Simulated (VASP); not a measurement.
## ZnO5: single point with PBE

The system is ZnO5.

```
Zn O
1.0
     0.00000    3.00936    3.00936
     3.00936    0.00000    3.00936
     3.00936    3.00936    0.00000
Zn O
1 5
Direct
  0.00000 0.00000 0.00000
  0.25000 0.25000 0.25000
  0.13302 0.62233 0.62233
  0.62233 0.62233 0.62233
  0.62233 0.13302 0.62233
  0.62233 0.62233 0.13302
```

The cell was generated, and may not be a known phase.

```
Program                : VASP 6.6.1
Task                   : single point
Functional             : PBE
Potentials or basis    : VASP PAW PBE potentials, release 64 (Zn, O)
Cutoff                 : 600 eV
k mesh                 : 4 × 4 × 4
Occupations            : gaussian, width 0.2 eV
Spin                   : no spin polarisation
Dipole correction      : no
Further INCAR settings : ALGO = Normal; EDIFF = 1e-06; NBANDS = 30
```

```json
{
 "Pressure": "-0.7 GPa",
 "Largest force": "0.011 eV/Å",
 "Band gap on the k mesh": "zero (bands 21 and 22 overlap by 0.61 eV)"
}
```

Forces in eV/Å, atoms in the order of the input:
```
Zn   0.000  0.000  0.000
O    0.000  0.000  0.000
O   -0.006  0.006  0.006
O   -0.006 -0.006 -0.006
O    0.006 -0.006  0.006
O    0.006  0.006 -0.006
```

Levels at points of the mesh, in eV from the Fermi level:
```csv
k point,band 18,band 19,band 20,band 21,band 22,band 23
"(0.00, 0.00, 0.00)",-0.97,-0.97,0.60,0.60,0.60,1.51
"(0.50, 0.00, 0.00)",-1.72,-1.72,-1.04,0.09,0.09,0.62
"(0.50, 0.50, 0.00)",-1.65,-1.53,-1.47,-0.34,0.10,0.10
```

Run time: 17 s on 1 thread of Intel Xeon 8481C, on a shared host, peak memory 0.2 GiB.

Caveat: the k points lie up to 0.45 Å⁻¹ apart, too coarse for converged energies and pressures of a metal; semilocal functionals underestimate gaps, and a narrow one can read as zero.
